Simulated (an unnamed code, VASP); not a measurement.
## Ge3N4 in VASP and in the unnamed code

Contents of INCAR:

```
  PREC = Accurate
  ENCUT = 520
  EDIFF = 1E-8
  ISMEAR = -1
  SIGMA = 0.02
  LREAL = False
  LASPH = True
  NELM = 200
  ALGO = Normal
  ISIF = 2
  LWAVE = False
  LCHARG = False
  MAGMOM = 0 0 0 0 0 0 0 0 0 0 0 0 0 0 0 0 0 0 0 0 0 0 0 0 0 0 0 0 0 0 0 0 0 0 0 0 0 0 0 0 0 0
  LORBIT = 11
  LSORBIT = True
  GGA_COMPAT = False
  LORBMOM = True
  GGA = PE
  LEFG = True
  NBANDS = 148
  KPAR = 4
```

Contents of KPOINTS:

```
regular mesh
0
Gamma
  6 6 6
```

POSCAR

```
Ge3N4
1.0
    0.0000000000      4.1545500000      4.1545500000
    4.1545500000      0.0000000000      4.1545500000
    4.1545500000      4.1545500000      0.0000000000
Ge N
6 8
Direct
    0.1250000000      0.1250000000      0.1250000000
    0.6250000000      0.1250000000      0.1250000000
    0.1250000000      0.1250000000      0.6250000000
    0.1250000000      0.6250000000      0.1250000000
    0.5000000000      0.5000000000      0.5000000000
    0.7500000000      0.7500000000      0.7500000000
    0.8832000000      0.8832000000      0.8832000000
    0.8996000000      0.3668000000      0.3668000000
    0.8832000000      0.8832000000      0.3504000000
    0.3668000000      0.8996000000      0.3668000000
    0.3504000000      0.8832000000      0.8832000000
    0.3668000000      0.3668000000      0.3668000000
    0.8832000000      0.3504000000      0.8832000000
    0.3668000000      0.3668000000      0.8996000000
```

Input for the unnamed code:

```yaml
crystal:
  lattice:
    - [0.0, 4.15455, 4.15455]
    - [4.15455, 0.0, 4.15455]
    - [4.15455, 4.15455, 0.0]
  atoms:
    - { symbol: Ge, position: [0.125, 0.125, 0.125] }
    - { symbol: Ge, position: [0.625, 0.125, 0.125] }
    - { symbol: Ge, position: [0.125, 0.125, 0.625] }
    - { symbol: Ge, position: [0.125, 0.625, 0.125] }
    - { symbol: Ge, position: [0.5, 0.5, 0.5] }
    - { symbol: Ge, position: [0.75, 0.75, 0.75] }
    - { symbol: "N", position: [0.8832, 0.8832, 0.8832] }
    - { symbol: "N", position: [0.8996, 0.3668, 0.3668] }
    - { symbol: "N", position: [0.8832, 0.8832, 0.3504] }
    - { symbol: "N", position: [0.3668, 0.8996, 0.3668] }
    - { symbol: "N", position: [0.3504, 0.8832, 0.8832] }
    - { symbol: "N", position: [0.3668, 0.3668, 0.3668] }
    - { symbol: "N", position: [0.8832, 0.3504, 0.8832] }
    - { symbol: "N", position: [0.3668, 0.3668, 0.8996] }
kpoints:
  mp_grid: { grid: [6, 6, 6] }
scf:
  occupations: { method: fermi_dirac, width: 0.02 }
hamiltonian:
  xc: pbe
  pseudopotentials: { kind: paw_fr }
output:
  forces: true
  stress: true
  populations: true
  efg:
    quadrupole_moments_barn: { Ge: -0.196, "N": 0.02044 }
    contact_densities: true
  write_density: true
  write_potential: true
  elf: true
  volumetric_format: npy
magnetization:
  noncollinear: true
  spin_orbit: true
```

Alike in both runs: task electric field gradients; functional PBE; k mesh 6 × 6 × 6; occupations fermi-dirac, width 0.02 eV; non-collinear spin, spin-orbit coupling.

```csv
,VASP,unnamed code
version,VASP 6.6.1,unnamed code
potentials or method,"VASP PAW PBE potentials, release 64 (Ge_d, N)",plane-wave PAW
plane-wave cutoff (eV),520,420
valence electrons in the cell,124,124
```

```csv
,VASP,unnamed code,unnamed code less VASP
pressure (GPa),0.2,0.3,+0.10
rms of the force components (eV/Å),0.003,0.006,+0.0030
size of Vzz on the site where it differs most (V/Å²),9.7,2.4,-7.34
```

Atom by atom the forces differ by 0.009 eV/Å (rms over components).

Run times:

- unnamed code: 12 s of wall time on 4 threads of an AMD EPYC 9R45 (Zen 5), started by `dft run input.yaml --threads 4 --pin off --max-ram 8192MiB --backend cpu --events-out ev --progress --plain --runs-dir out`.

Each run was timed once on a shared host, so it is rough. A run may also have computed things that aren't shown. The unnamed code was a development build.
